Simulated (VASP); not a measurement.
# ScAl2 (P-6m2) in VASP: single point with PBE

Aim: the single point of ScAl2 with PBE.

Program: VASP 6.6.1. These are calculated values, not measurements. Logs are shortened: lines on timing, memory, paths and dates and some standing lists are left out, and cuts for length are marked.

## Step 1: The cell of the first run

The structure is hexagonal, space group P-6m2 (No. 187). The conventional cell has a = 2.899 Å, b = 2.899 Å, c = 13.656 Å, α = 90.00°, β = 90.00°, γ = 120.00°. Sc (site symmetry 3m) has 6 Al at 2.83 Å and 6 Sc at 2.90 Å within 3.7 Å. Al (site symmetry 3m) has 3 Sc at 2.83 Å and 9 Al at 2.83 to 2.90 Å within 3.7 Å. Within 3.7 Å of Al (site symmetry -6m2) lie 6 Sc at 2.83 Å and 6 Al at 2.90 Å. Al (site symmetry -6m2) has 12 Al at 2.83 to 2.90 Å within 3.7 Å.

## Step 2: Single point, PBE

Input file INCAR:

```
SYSTEM = ScAl2
ALGO = Fast
EDIFF = 1E-6
ENCUT = 520
GGA = PE
ISIF = 2
ISMEAR = 0
LASPH = .True.
LCHARG = .True.
LELF = .True.
LREAL = .False.
LVHAR = .True.
LWAVE = .False.
NBANDS = 26
NELM = 60
PREC = Accurate
SIGMA = 0.1
```

Input file KPOINTS:

```
k-points
0
Gamma
  6 6 2
  0 0 0
```

Input file POSCAR:

```
ScAl2
1.0
    2.8989700600      0.0000000000      0.0000000000
   -1.4494850300      2.5105817200      0.0000000000
    0.0000000000      0.0000000000     13.6559311900
Sc Al
2 4
Direct
    0.6666666700      0.3333333300      0.3333333300
    0.6666666700      0.3333333300      0.6666666700
    0.3333333300      0.6666666700      0.8333333300
    0.3333333300      0.6666666700      0.1666666700
    0.3333333300      0.6666666700      0.5000000000
    0.6666666700      0.3333333300      0.0000000000
```

Potentials or basis: VASP PAW PBE potentials, release 64 (Sc_sv, Al).

On the command line:

```sh
$ cat potpaw_PBE.64/Sc_sv/POTCAR potpaw_PBE.64/Al/POTCAR > POTCAR
$ mpirun -np 1 vasp_std > vasp.out
```

OUTCAR:

```text
SYSTEM = ScAl2
   EDIFF = 1E-6
   ENCUT = 520
   GGA = PE
   ISIF = 2
   ISMEAR = 0
   LASPH = .True.
   LREAL = .False.
   NELM = 60
   PREC = Accurate

 ion  position               nearest neighbor table
   1  0.667  0.333  0.333-   4 2.83   4 2.83   4 2.83   5 2.83   5 2.83   5 2.83
   2  0.667  0.333  0.667-   3 2.83   3 2.83   3 2.83   5 2.83   5 2.83   5 2.83
   3  0.333  0.667  0.833-   2 2.83   2 2.83   2 2.83   6 2.83   6 2.83   6 2.83
   4  0.333  0.667  0.167-   1 2.83   1 2.83   1 2.83   6 2.83   6 2.83   6 2.83
   5  0.333  0.667  0.500-   1 2.83   2 2.83   1 2.83   2 2.83   1 2.83   2 2.83
   6  0.667  0.333  0.000-   3 2.83   4 2.83   3 2.83   4 2.83   3 2.83   4 2.83

  LATTYP: Found a hexagonal cell.
 ALAT       =     2.8989700600
 C/A-ratio  =     4.7106147726

  Lattice vectors:

 A1 = (   2.8989700600,   0.0000000000,   0.0000000000)
 A2 = (  -1.4494850300,   2.5105817200,   0.0000000000)
 A3 = (   0.0000000000,   0.0000000000,  13.6559311900)

Analysis of symmetry for initial positions (statically):
=====================================================================
 Subroutine PRICEL returns:
 Original cell was already a primitive cell.

 Routine SETGRP: Setting up the symmetry group for a
 hexagonal supercell.

 Subroutine GETGRP returns: Found 12 space group operations
 (whereof 12 operations were pure point group operations)
 out of a pool of 24 trial point group operations.

The static configuration has the point symmetry D_3h.

Analysis of symmetry for dynamics (positions and initial velocities):
=====================================================================
 Subroutine PRICEL returns:
 Original cell was already a primitive cell.

 Routine SETGRP: Setting up the symmetry group for a
 hexagonal supercell.

 Subroutine GETGRP returns: Found 12 space group operations
 (whereof 12 operations were pure point group operations)
 out of a pool of 24 trial point group operations.

The dynamic configuration has the point symmetry D_3h.

 Subroutine INISYM returns: Found 12 space group operations
 (whereof 12 operations are pure point group operations),
 and found     1 'primitive' translations

----------------------------------------------------------------------------------------

                                     Primitive cell

  volume of cell :      99.3892

  direct lattice vectors                    reciprocal lattice vectors
     2.898970060  0.000000000  0.000000000     0.344950096  0.199157030  0.000000000
    -1.449485030  2.510581720  0.000000000     0.000000000  0.398314061  0.000000000
     0.000000000  0.000000000 13.655931190     0.000000000  0.000000000  0.073228254

  length of vectors
     2.898970060  2.898970063 13.655931190     0.398314061  0.398314061  0.073228254

  position of ions in fractional coordinates (direct lattice)
     0.666666670  0.333333330  0.333333330
     0.666666670  0.333333330  0.666666670
     0.333333330  0.666666670  0.833333330
     0.333333330  0.666666670  0.166666670
     0.333333330  0.666666670  0.500000000
     0.666666670  0.333333330  0.000000000

  ion indices of the primitive-cell ions
   primitive index   ion index
                 1           1
                 2           2
                 3           3
                 4           4
                 5           5
                 6           6

----------------------------------------------------------------------------------------

 KPOINTS: k-points

Automatic generation of k-mesh.
 Grid dimensions read from file:
 generate k-points for:    6    6    2

 Generating k-lattice:

  Cartesian coordinates                     Fractional coordinates (reciprocal lattice)
     0.057491683  0.033192838  0.000000000     0.166666667 -0.000000000  0.000000000
     0.000000000  0.066385677  0.000000000     0.000000000  0.166666667  0.000000000
     0.000000000  0.000000000  0.036614127     0.000000000  0.000000000  0.500000000

  Length of vectors
     0.066385677  0.066385677  0.036614127

  Shift w.r.t. Gamma in fractional coordinates (k-lattice)
     0.000000000  0.000000000  0.000000000

 Subroutine IBZKPT returns following result:
 ===========================================

 Found     14 irreducible k-points:

 Following reciprocal coordinates:
            Coordinates               Weight
  0.000000  0.000000  0.000000      1.000000
  0.166667  0.000000  0.000000      6.000000
  0.333333  0.000000  0.000000      6.000000
  0.500000  0.000000  0.000000      3.000000
  0.166667  0.166667  0.000000      6.000000
  0.333333  0.166667  0.000000     12.000000
  0.333333  0.333333  0.000000      2.000000
  0.000000  0.000000  0.500000      1.000000
  0.166667  0.000000  0.500000      6.000000
  0.333333  0.000000  0.500000      6.000000
  0.500000  0.000000  0.500000      3.000000
  0.166667  0.166667  0.500000      6.000000
  0.333333  0.166667  0.500000     12.000000
  0.333333  0.333333  0.500000      2.000000
   k-points           NKPTS =     14   k-points in BZ     NKDIM =     14   number of bands    NBANDS=     26
   number of dos      NEDOS =    301   number of ions     NIONS =      6
   total plane-waves  NPLWV =  62208
   dimension x,y,z NGX =    24 NGY =   24 NGZ =  108
   dimension x,y,z NGXF=    48 NGYF=   48 NGZF=  216
   ions per type =               2   4
   NGX,Y,Z   is equivalent  to a cutoff of  13.76, 13.76, 13.15 a.u.
   NGXF,Y,Z  is equivalent  to a cutoff of  27.53, 27.53, 26.30 a.u.
 SYSTEM =  ScAl2
   PREC   = accura    normal or accurate (medium, high low for compatibility)
   ISTART =      0    job   : 0-new  1-cont  2-samecut
   ICHARG =      2    charge: 1-file 2-atom 10-const
   ISPIN  =      1    spin polarized calculation?
   LNONCOLLINEAR =      F non collinear calculations
   LSORBIT =      F    spin-orbit coupling
   LASPH  =      T    aspherical Exc in radial PAW
   ENCUT  =  520.0 eV  38.22 Ry    6.18 a.u.   5.39  5.39 25.39*2*pi/ulx,y,z
   NELM   =     60;   NELMIN=  2; NELMDL= -5     # of ELM steps
   EDIFF  = 0.1E-05   stopping-criterion for ELM
   LREAL  =      F    real-space projection
   EDIFFG = 0.1E-04   stopping-criterion for IOM
   NSW    =      0    number of steps for IOM
   IBRION =     -1    ionic relax: 0-MD 1-quasi-New 2-CG
   NFREE  =      0    steps in history (QN), initial steepest desc. (CG)
   ISIF   =      2    stress and relaxation
   ISYM   =      2    0-nonsym 1-usesym 2-fastsym
   POTIM  = 0.5000    time-step for ionic-motion
   TEBEG  =    0.0;   TEEND  =   0.0 temperature during run
   PSTRESS=    0.0 pullay stress
   NELECT =      34.0000    total number of electrons
   NUPDOWN=      -1.0000    fix difference up-down
   EMIN   =  10.00;   EMAX   =-10.00  energy-range for DOS
   EFERMI =   0.00;   METHOD = LEGACY
   ISMEAR =     0;   SIGMA  =   0.10  broadening in eV -4-tet -1-fermi 0-gaus
   EFERMI_NEDOS =   21; number of points for ismear=-14 and -15
   IALGO  =     68    algorithm
   IMIX   =      4    mixing-type and parameters
     AMIX     =   0.40;   BMIX     =  1.00
     AMIX_MAG =   1.60;   BMIX_MAG =  1.00
  volume/ion in A,a.u.               =      16.56       111.79
  Fermi-wavevector in a.u.,A,eV,Ry     =   1.144954  2.163649 17.836142  1.310919
  Thomas-Fermi vector in A             =   2.281644
   LORBIT       =      0    0 simple, 1 ext, 2 COOP (PROOUT), +10 PAW based schemes
   GGA     = PE    functional components
   LHFCALC =     F    Hartree Fock is set to
   AEXX    =    0.0000 exact exchange contribution
   IVDW    =     0    specifies the selected vdW correction
   LEPSILON=     F    determine dielectric tensor
   LRPA    =     F    only Hartree local field effects (RPA)
 non-spin polarized calculation
 RMM-DIIS sequential band-by-band and
 Gauss-broadening in eV      SIGMA  =   0.10
  energy-cutoff  :      520.00
  volume of cell :       99.39
 maximum number of plane-waves:      2727
 NGX is ok and might be reduce to    24
   NGX = 11   NGY = 11   NGZ = 51

 number of electron      33.9999998 magnetization

 Free energy of the ion-electron system (eV)
  ---------------------------------------------------
  ext. energy  EPLUGINS =         0.00000000
  ---------------------------------------------------
  free energy    TOTEN  =       -27.48970104 eV

  energy without entropy =      -27.46343859  energy(sigma->0) =      -27.47656981

 E-fermi :   7.4012     XC(G=0): -10.6531

 val. band max:        7.3720573805   @ k =   0.1667   0.1667   0.5000
 cond. band min:       7.4069388496   @ k =   0.5000   0.0000   0.5000
 fundamental gap:      0.0348814692
 Fermi energy:         7.4011958702

 k-point     1 :       0.0000    0.0000    0.0000
  band No.  band energies     occupation
      1     -41.2407      2.00000
      2     -41.2405      2.00000
      3     -20.0228      2.00000
      4     -20.0132      2.00000
      5     -19.4258      2.00000
      6     -19.4258      2.00000
[... 18 lines left out ...]
     25      11.4920      0.00000
     26      12.6877      0.00000

 k-point     2 :       0.1667    0.0000    0.0000
  band No.  band energies     occupation
      1     -41.1992      2.00000
      2     -41.1990      2.00000
      3     -19.9781      2.00000
      4     -19.9698      2.00000
      5     -19.6709      2.00000
      6     -19.6704      2.00000
[... 18 lines left out ...]
     25      11.2038      0.00000
     26      12.4384      0.00000

 k-point     3 :       0.3333    0.0000    0.0000
  band No.  band energies     occupation
      1     -41.1152      2.00000
      2     -41.1151      2.00000
      3     -20.1393      2.00000
      4     -20.1382      2.00000
      5     -19.8878      2.00000
      6     -19.8820      2.00000
[... 282 lines left out ...]
 k-point    13 :       0.3333    0.1667    0.5000
  band No.  band energies     occupation
      1     -41.0727      2.00000
      2     -41.0726      2.00000
      3     -20.2456      2.00000
      4     -20.2446      2.00000
      5     -19.8423      2.00000
      6     -19.8378      2.00000
[... 18 lines left out ...]
     25      10.2337      0.00000
     26      10.8217      0.00000

 k-point    14 :       0.3333    0.3333    0.5000
  band No.  band energies     occupation
      1     -41.0514      2.00000
      2     -41.0513      2.00000
      3     -20.0840      2.00000
      4     -20.0830      2.00000
      5     -20.0760      2.00000
      6     -20.0755      2.00000
[... 18 lines left out ...]
     25      10.5417      0.00000
     26      10.5931      0.00000

------------------------ aborting loop because EDIFF is reached ----------------------------------------

  FORCE on cell =-STRESS in cart. coord.  units (eV):
  Direction    XX          YY          ZZ          XY          YZ          ZX
  --------------------------------------------------------------------------------------
  -------------------------------------------------------------------------------------
  Total        7.8803784      7.8803785      9.8925003      0.0000000      0.0000000      0.0000000
  in kB      127.0334943    127.0334946    159.4693561      0.0000000      0.0000000      0.0000000
  external PRESSURE =     137.8454483 kB  Pullay stress =       0.0000000 kB

 VOLUME and BASIS-vectors are now :
 -----------------------------------------------------------------------------
  energy-cutoff  :      520.00
  volume of cell :       99.39
      direct lattice vectors                 reciprocal lattice vectors
     2.898970060  0.000000000  0.000000000     0.344950096  0.199157030  0.000000000
    -1.449485030  2.510581720  0.000000000     0.000000000  0.398314061  0.000000000
     0.000000000  0.000000000 13.655931190     0.000000000  0.000000000  0.073228254

 POSITION                                       TOTAL-FORCE (eV/Angst)
 -----------------------------------------------------------------------------------
      1.44949      0.83686      4.55198        -0.000000      0.000000     -0.420118
      1.44949      0.83686      9.10395        -0.000000      0.000000      0.420118
     -0.00000      1.67372     11.37994         0.000000     -0.000000      0.616784
     -0.00000      1.67372      2.27599         0.000000     -0.000000     -0.616784
     -0.00000      1.67372      6.82797         0.000000     -0.000000      0.000000
      1.44949      0.83686      0.00000         0.000000     -0.000000      0.000000
 -----------------------------------------------------------------------------------
    total drift:                               -0.000031      0.000018      0.000000

  FREE ENERGIE OF THE ION-ELECTRON SYSTEM (eV)
  ---------------------------------------------------
  free  energy   TOTEN  =       -27.4897010367 eV

  energy  without entropy=      -27.4634385924  energy(sigma->0) =      -27.47656981
```

Run time: 1.8 min. Hardware: 1 thread of AMD EPYC 7R43 (Zen 3), shared host; peak memory 0.2 GiB.

What came out:

```
Free energy            : -27.4897 eV
Pressure               : 13.8 GPa
Largest force          : 0.617 eV/Å
Band gap on the k mesh : zero (bands 17 and 18 overlap by 2.55 eV)
```

Forces in eV/Å, atoms in the order of the input:
```
Sc   0.000  0.000 -0.420
Sc   0.000  0.000  0.420
Al   0.000  0.000  0.617
Al   0.000  0.000 -0.617
Al   0.000  0.000  0.000
Al   0.000  0.000  0.000
```

Caveat: the k points lie up to 0.42 Å⁻¹ apart, too coarse for converged energies and pressures of a metal.
